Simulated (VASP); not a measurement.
# Be (P6_3/mmc) in VASP: notebook

Runs on Be. Level: PBE. Tasks: electric field gradients.

Program: VASP 6.6.1. These are calculated values, not measurements. Logs are shortened: lines on timing, memory, paths and dates and some standing lists are left out, and cuts for length are marked.

### 1 The cell of the first run

Symmetry: P6_3/mmc, No. 194, hexagonal system. The conventional cell has a = 2.285 Å, b = 2.285 Å, c = 3.584 Å, α = 90.00°, β = 90.00°, γ = 120.00°. Be (site symmetry -6m2) has 12 Be at 2.23 to 2.29 Å within 2.9 Å.

### 2 Electric field gradients, PBE

File INCAR:

```
ALGO = Normal
EDIFF = 1E-8
ENCUT = 520
GGA = PE
GGA_COMPAT = False
ISIF = 2
ISMEAR = -1
LASPH = True
LCHARG = False
LEFG = True
LREAL = False
LWAVE = False
NBANDS = 9
NELM = 120
PREC = Accurate
SIGMA = 0.05
```

File KPOINTS:

```
k-points
0
Gamma
  16 16 9
```

File POSCAR:

```
Be
1.0
    2.2853000000      0.0000000000      0.0000000000
   -1.1426500000      1.9791278553      0.0000000000
    0.0000000000      0.0000000000      3.5842000000
Be
2
Direct
    0.3333333333      0.6666666667      0.2500000000
    0.6666666667      0.3333333333      0.7500000000
```

Potentials or basis: VASP PAW PBE potentials, release 64 (Be).

Run with:

```
$ cat potpaw_PBE.64/Be/POTCAR > POTCAR
$ mpirun -np 1 vasp_std > vasp.out
```

OUTCAR:

```text
EDIFF = 1E-8
   ENCUT = 520
   GGA = PE
   ISIF = 2
   ISMEAR = -1
   LASPH = True
   LREAL = False
   NELM = 120
   PREC = Accurate

 ion  position               nearest neighbor table
   1  0.333  0.667  0.250-   2 2.23   2 2.23   2 2.23   2 2.23   2 2.23   2 2.23
   2  0.667  0.333  0.750-   1 2.23   1 2.23   1 2.23   1 2.23   1 2.23   1 2.23

  LATTYP: Found a hexagonal cell.
 ALAT       =     2.2853000000
 C/A-ratio  =     1.5683717674

  Lattice vectors:

 A1 = (   2.2853000000,   0.0000000000,   0.0000000000)
 A2 = (  -1.1426500000,   1.9791278553,   0.0000000000)
 A3 = (   0.0000000000,   0.0000000000,   3.5842000000)

Analysis of symmetry for initial positions (statically):
=====================================================================
 Subroutine PRICEL returns:
 Original cell was already a primitive cell.

 Routine SETGRP: Setting up the symmetry group for a
 hexagonal supercell.

 Subroutine GETGRP returns: Found 24 space group operations
 (whereof 12 operations were pure point group operations)
 out of a pool of 24 trial point group operations.

The static configuration has the point symmetry D_3d.
 The point group associated with its full space group is D_6h.

Analysis of symmetry for dynamics (positions and initial velocities):
=====================================================================
 Subroutine PRICEL returns:
 Original cell was already a primitive cell.

 Routine SETGRP: Setting up the symmetry group for a
 hexagonal supercell.

 Subroutine GETGRP returns: Found 24 space group operations
 (whereof 12 operations were pure point group operations)
 out of a pool of 24 trial point group operations.

The dynamic configuration has the point symmetry D_3d.
 The point group associated with its full space group is D_6h.

 Subroutine INISYM returns: Found 24 space group operations
 (whereof 12 operations are pure point group operations),
 and found     1 'primitive' translations

----------------------------------------------------------------------------------------

                                     Primitive cell

  volume of cell :      16.2110

  direct lattice vectors                    reciprocal lattice vectors
     2.285300000  0.000000000  0.000000000     0.437579311  0.252636533  0.000000000
    -1.142650000  1.979127855  0.000000000     0.000000000  0.505273066  0.000000000
     0.000000000  0.000000000  3.584200000     0.000000000  0.000000000  0.279002288

  length of vectors
     2.285300000  2.285300000  3.584200000     0.505273066  0.505273066  0.279002288

  position of ions in fractional coordinates (direct lattice)
     0.333333333  0.666666667  0.250000000
     0.666666667  0.333333333  0.750000000

  ion indices of the primitive-cell ions
   primitive index   ion index
                 1           1
                 2           2

----------------------------------------------------------------------------------------

 KPOINTS: k-points

Automatic generation of k-mesh.
 Grid dimensions read from file:
 generate k-points for:   16   16    9

 Generating k-lattice:

  Cartesian coordinates                     Fractional coordinates (reciprocal lattice)
     0.027348707  0.015789783  0.000000000     0.062500000  0.000000000  0.000000000
     0.000000000  0.031579567  0.000000000     0.000000000  0.062500000  0.000000000
     0.000000000  0.000000000  0.031000254     0.000000000  0.000000000  0.111111111

  Length of vectors
     0.031579567  0.031579567  0.031000254

  Shift w.r.t. Gamma in fractional coordinates (k-lattice)
     0.000000000  0.000000000  0.000000000

 Subroutine IBZKPT returns following result:
 ===========================================

 Found    150 irreducible k-points:

 Following reciprocal coordinates:
            Coordinates               Weight
  0.000000  0.000000  0.000000      1.000000
  0.062500 -0.000000  0.000000      6.000000
  0.125000 -0.000000  0.000000      6.000000
  0.187500  0.000000  0.000000      6.000000
  0.250000 -0.000000  0.000000      6.000000
  0.312500  0.000000  0.000000      6.000000
[... 16 lines left out ...]
  0.187500  0.187500  0.000000      6.000000
  0.250000  0.187500  0.000000     12.000000
 [... further k-points ...]
   k-points           NKPTS =    150   k-points in BZ     NKDIM =    150   number of bands    NBANDS=      9
   number of dos      NEDOS =    301   number of ions     NIONS =      2
   total plane-waves  NPLWV =   9072
   dimension x,y,z NGX =    18 NGY =   18 NGZ =   28
   dimension x,y,z NGXF=    36 NGYF=   36 NGZF=   56
   ions per type =               2
   NGX,Y,Z   is equivalent  to a cutoff of  13.09, 13.09, 12.99 a.u.
   NGXF,Y,Z  is equivalent  to a cutoff of  26.19, 26.19, 25.97 a.u.
 SYSTEM =  unknown system
   PREC   = accura    normal or accurate (medium, high low for compatibility)
   ISTART =      0    job   : 0-new  1-cont  2-samecut
   ICHARG =      2    charge: 1-file 2-atom 10-const
   ISPIN  =      1    spin polarized calculation?
   LNONCOLLINEAR =      F non collinear calculations
   LSORBIT =      F    spin-orbit coupling
   LASPH  =      T    aspherical Exc in radial PAW
   ENCUT  =  520.0 eV  38.22 Ry    6.18 a.u.   4.25  4.25  6.66*2*pi/ulx,y,z
   NELM   =    120;   NELMIN=  2; NELMDL= -5     # of ELM steps
   EDIFF  = 0.1E-07   stopping-criterion for ELM
   LREAL  =      F    real-space projection
   EDIFFG = 0.1E-06   stopping-criterion for IOM
   NSW    =      0    number of steps for IOM
   IBRION =     -1    ionic relax: 0-MD 1-quasi-New 2-CG
   NFREE  =      0    steps in history (QN), initial steepest desc. (CG)
   ISIF   =      2    stress and relaxation
   ISYM   =      2    0-nonsym 1-usesym 2-fastsym
   POTIM  = 0.5000    time-step for ionic-motion
   TEBEG  =    0.0;   TEEND  =   0.0 temperature during run
   PSTRESS=    0.0 pullay stress
   NELECT =       4.0000    total number of electrons
   NUPDOWN=      -1.0000    fix difference up-down
   EMIN   =  10.00;   EMAX   =-10.00  energy-range for DOS
   EFERMI =   0.00;   METHOD = LEGACY
   ISMEAR =    -1;   SIGMA  =   0.05  broadening in eV -4-tet -1-fermi 0-gaus
   EFERMI_NEDOS =   21; number of points for ismear=-14 and -15
   IALGO  =     38    algorithm
   IMIX   =      4    mixing-type and parameters
     AMIX     =   0.40;   BMIX     =  1.00
     AMIX_MAG =   1.60;   BMIX_MAG =  1.00
  volume/ion in A,a.u.               =       8.11        54.70
  Fermi-wavevector in a.u.,A,eV,Ry     =   1.026814  1.940397 14.345258  1.054347
  Thomas-Fermi vector in A             =   2.160726
   LORBIT       =      0    0 simple, 1 ext, 2 COOP (PROOUT), +10 PAW based schemes
   GGA     = PE    functional components
   LHFCALC =     F    Hartree Fock is set to
   AEXX    =    0.0000 exact exchange contribution
   IVDW    =     0    specifies the selected vdW correction
   LEPSILON=     F    determine dielectric tensor
   LRPA    =     F    only Hartree local field effects (RPA)
 non-spin polarized calculation
  energy-cutoff  :      520.00
  volume of cell :       16.21
 maximum number of plane-waves:       453
 NGX is ok and might be reduce to    18

 number of electron       4.0000000 magnetization

 Free energy of the ion-electron system (eV)
  ---------------------------------------------------
  ext. energy  EPLUGINS =         0.00000000
  ---------------------------------------------------
  free energy    TOTEN  =        -7.53569581 eV

  energy without entropy =       -7.53482230  energy(sigma->0) =       -7.53525905

 E-fermi :   6.8027     XC(G=0): -10.5239

 val. band max:        6.7835108522   @ k =   0.3125   0.1250   0.0000
 cond. band min:       6.8433611858   @ k =   0.2500   0.2500   0.1111
 fundamental gap:      0.0598503336
 Fermi energy:         6.8027108785

 k-point     1 :       0.0000    0.0000    0.0000
  band No.  band energies     occupation
      1      -4.3916      2.00000
      2       2.5065      2.00000
      3       7.9194      0.00000
      4      22.4291      0.00000
      5      22.4291      0.00000
      6      25.2481      0.00000
      7      25.2481      0.00000
      8      27.4102      0.00000
      9      33.4663      0.00000

 k-point     2 :       0.0625   -0.0000    0.0000
  band No.  band energies     occupation
      1      -4.2806      2.00000
      2       2.6507      2.00000
      3       7.9542      0.00000
      4      21.5285      0.00000
      5      21.7655      0.00000
      6      25.2541      0.00000
      7      25.5908      0.00000
      8      27.1933      0.00000
      9      31.7654      0.00000
[... 253 lines left out ...]
 k-point    24 :       0.2500    0.1875    0.0000
  band No.  band energies     occupation
      1      -0.2671      2.00000
      2       7.7514      0.00000
      3       7.8353      0.00000
      4      10.5904      0.00000
      5      14.3028      0.00000
      6      18.5236      0.00000
      7      21.2272      0.00000
      8      22.3567      0.00000
      9      23.6585      0.00000

 [... further k-points ...]
[... 5 lines left out ...]
  --------------------------------------------------------------------------------------
  -------------------------------------------------------------------------------------
  Total       -0.2780469     -0.2780469     -0.2755196      0.0000000      0.0000000     -0.0000000
  in kB      -27.4801631    -27.4801631    -27.2303816      0.0000000      0.0000000     -0.0000000
  external PRESSURE =     -27.3969026 kB  Pullay stress =       0.0000000 kB

 VOLUME and BASIS-vectors are now :
 -----------------------------------------------------------------------------
  energy-cutoff  :      520.00
  volume of cell :       16.21
      direct lattice vectors                 reciprocal lattice vectors
     2.285300000  0.000000000  0.000000000     0.437579311  0.252636533  0.000000000
    -1.142650000  1.979127855  0.000000000     0.000000000  0.505273066  0.000000000
     0.000000000  0.000000000  3.584200000     0.000000000  0.000000000  0.279002288

 POSITION                                       TOTAL-FORCE (eV/Angst)
 -----------------------------------------------------------------------------------
     -0.00000      1.31942      0.89605        -0.000000      0.000000      0.000000
      1.14265      0.65971      2.68815         0.000000      0.000000      0.000000
 -----------------------------------------------------------------------------------
    total drift:                                0.000000     -0.000000      0.000000

  FREE ENERGIE OF THE ION-ELECTRON SYSTEM (eV)
  ---------------------------------------------------
  free  energy   TOTEN  =        -7.5356958067 eV

  energy  without entropy=       -7.5348222974  energy(sigma->0) =       -7.53525905

 Electric field gradients (V/A^2)
---------------------------------------------------------------------
 ion       V_xx      V_yy      V_zz      V_xy      V_xz      V_yz
---------------------------------------------------------------------
   1       0.314     0.314    -0.627    -0.000    -0.000     0.000
   2       0.314     0.314    -0.627    -0.000     0.000    -0.000
---------------------------------------------------------------------

 Electric field gradients after diagonalization (V/A^2)
 (convention: |V_zz| > |V_xx| > |V_yy|)
----------------------------------------------------------------------
 ion       V_xx      V_yy      V_zz     asymmetry (V_yy - V_xx)/ V_zz
----------------------------------------------------------------------
   1       0.314     0.314    -0.627       0.000
   2       0.314     0.314    -0.627       0.000
----------------------------------------------------------------------

           NMR quadrupolar parameters

 Cq : quadrupolar parameter    Cq=e*Q*V_zz/h
 eta: asymmetry parameters     (V_yy - V_xx)/ V_zz
 Q  : nuclear electric quadrupole moment in mb (millibarn)
----------------------------------------------------------------------
 ion       Cq(MHz)       eta       Q (mb)
----------------------------------------------------------------------
   1      -0.002       0.000       1.000
   2      -0.002       0.000       1.000
----------------------------------------------------------------------
```

Run time: 19 s. Hardware: 1 thread of Intel Xeon (Emerald Rapids), shared host; peak memory 0.13 GiB.

What came out:

```
Free energy                             : -7.5357 eV
Pressure                                : -2.7 GPa
Band gap on the k mesh                  : zero (bands 2 and 3 overlap by 1.60 eV)
Largest electric field gradient by atom : Be -0.6 V/Å²
```

Electric field gradients, principal values (V/Å²):
| atom | least | middle | greatest (by size) |
| --- | --- | --- | --- |
| 1 Be | 0.314 | 0.314 | -0.627 |
| 2 Be | 0.314 | 0.314 | -0.627 |

Caveat: without QUAD_EFG the Cq values of the log hold for a quadrupole moment of 1 mb, not for the nuclei.

### 3 Electric field gradients, PBE

File INCAR:

```
SYSTEM = Be
  PREC = Accurate
  ENCUT = 520
  EDIFF = 1E-8
  ISMEAR = -1
  SIGMA = 0.05
  LREAL = .False.
  LASPH = .True.
  NELM = 120
  ALGO = Normal
  ISIF = 2
  LWAVE = .False.
  LCHARG = .False.
  GGA = PE
  LEFG = .True.
  ISYM = 0
  NBANDS = 9
  GGA_COMPAT = .False.
```

File KPOINTS:

```
Automatic mesh
0
Gamma
  16 16 9
  0.5 0.5 0.5
```

POSCAR is that of step 2.

Potentials or basis: VASP PAW PBE potentials, release 64 (Be).

Run with:

```
$ cat potpaw_PBE.64/Be/POTCAR > POTCAR
$ mpirun -np 1 vasp_std > vasp.out
```

OUTCAR:

```text
SYSTEM = Be
   PREC = Accurate
   ENCUT = 520
   EDIFF = 1E-8
   ISMEAR = -1
   LREAL = .False.
   LASPH = .True.
   NELM = 120
   ISIF = 2
   GGA = PE
   ISYM = 0

 ion  position               nearest neighbor table
   1  0.333  0.667  0.250-   2 2.23   2 2.23   2 2.23   2 2.23   2 2.23   2 2.23
   2  0.667  0.333  0.750-   1 2.23   1 2.23   1 2.23   1 2.23   1 2.23   1 2.23

IMPORTANT INFORMATION: All symmetrisations will be switched off!
NOSYMM: (Re-)initialisation of all symmetry stuff for point group C_1.

----------------------------------------------------------------------------------------

[... 466 lines left out ...]

  energy  without entropy=       -7.5269099040  energy(sigma->0) =       -7.52795037

 Electric field gradients (V/A^2)
---------------------------------------------------------------------
 ion       V_xx      V_yy      V_zz      V_xy      V_xz      V_yz
---------------------------------------------------------------------
   1       0.374     0.374    -0.748    -0.000     0.000    -0.000
   2       0.374     0.374    -0.748    -0.000    -0.000     0.000
---------------------------------------------------------------------

 Electric field gradients after diagonalization (V/A^2)
 (convention: |V_zz| > |V_xx| > |V_yy|)
----------------------------------------------------------------------
 ion       V_xx      V_yy      V_zz     asymmetry (V_yy - V_xx)/ V_zz
----------------------------------------------------------------------
   1       0.374     0.374    -0.748       0.000
   2       0.374     0.374    -0.748       0.000
----------------------------------------------------------------------

           NMR quadrupolar parameters

 Cq : quadrupolar parameter    Cq=e*Q*V_zz/h
 eta: asymmetry parameters     (V_yy - V_xx)/ V_zz
 Q  : nuclear electric quadrupole moment in mb (millibarn)
----------------------------------------------------------------------
 ion       Cq(MHz)       eta       Q (mb)
----------------------------------------------------------------------
   1      -0.002       0.000       1.000
   2      -0.002       0.000       1.000
----------------------------------------------------------------------
```

OSZICAR:

```text
N       E                     dE             d eps       ncg     rms          rms(c)
DAV:   1    -0.293796643132E+01   -0.29380E+01   -0.17709E+03 62616   0.364E+02
DAV:   2    -0.753439010839E+01   -0.45964E+01   -0.44661E+01 93595   0.532E+01
DAV:   3    -0.758931189286E+01   -0.54922E-01   -0.54642E-01 70690   0.382E+00
DAV:   4    -0.758940144106E+01   -0.89548E-04   -0.89544E-04 77387   0.158E-01
DAV:   5    -0.758940149142E+01   -0.50350E-07   -0.50667E-07 68834   0.354E-03    0.119E+00
DAV:   6    -0.754649604985E+01    0.42905E-01   -0.53634E-03 67768   0.718E-01    0.728E-01
DAV:   7    -0.752901251101E+01    0.17484E-01   -0.59592E-03 68756   0.751E-01    0.261E-02
DAV:   8    -0.752899205618E+01    0.20455E-04   -0.14374E-05 68225   0.315E-02    0.893E-03
DAV:   9    -0.752899118660E+01    0.86959E-06   -0.26068E-06 71265   0.138E-02    0.102E-03
DAV:  10    -0.752899099014E+01    0.19645E-06   -0.58988E-09 73693   0.642E-04    0.285E-04
DAV:  11    -0.752899084990E+01    0.14024E-06   -0.32869E-09 52189   0.529E-04    0.757E-06
DAV:  12    -0.752899084451E+01    0.53860E-08   -0.87356E-11 35011   0.616E-05
   1 F= -.75289908E+01 E0= -.75279504E+01  d E =-.208094E-02
```

stdout:

```text
POSCAR found type information on POSCAR Be
 POSCAR found :  1 types and       2 ions
 scaLAPACK will be used
 LDA part: xc-table for (Slater+PW92), standard interpolation
 POSCAR, INCAR and KPOINTS ok, starting setup
 FFT: planning ... GRIDC
 FFT: planning ... GRID_SOFT
 FFT: planning ... GRID
 WAVECAR not read
 entering main loop
ion   1

ion   2
```

Wall time 6.1 min (1 thread of Intel Xeon (Emerald Rapids), shared host); peak memory 0.51 GiB.

What came out:

- Free energy: -7.5290 eV
- Pressure: -2.7 GPa
- Band gap on the k mesh: zero (bands 2 and 3 overlap by 1.18 eV)
- Largest electric field gradient by atom: Be -0.7 V/Å²

Electric field gradients, principal values (V/Å²):
| atom | least | middle | greatest (by size) |
| --- | --- | --- | --- |
| 1 Be | 0.374 | 0.374 | -0.748 |
| 2 Be | 0.374 | 0.374 | -0.748 |

Caveat: without QUAD_EFG the Cq values of the log hold for a quadrupole moment of 1 mb, not for the nuclei.

The gap in the log of VASP goes by the Fermi energy; the results here count the filled bands.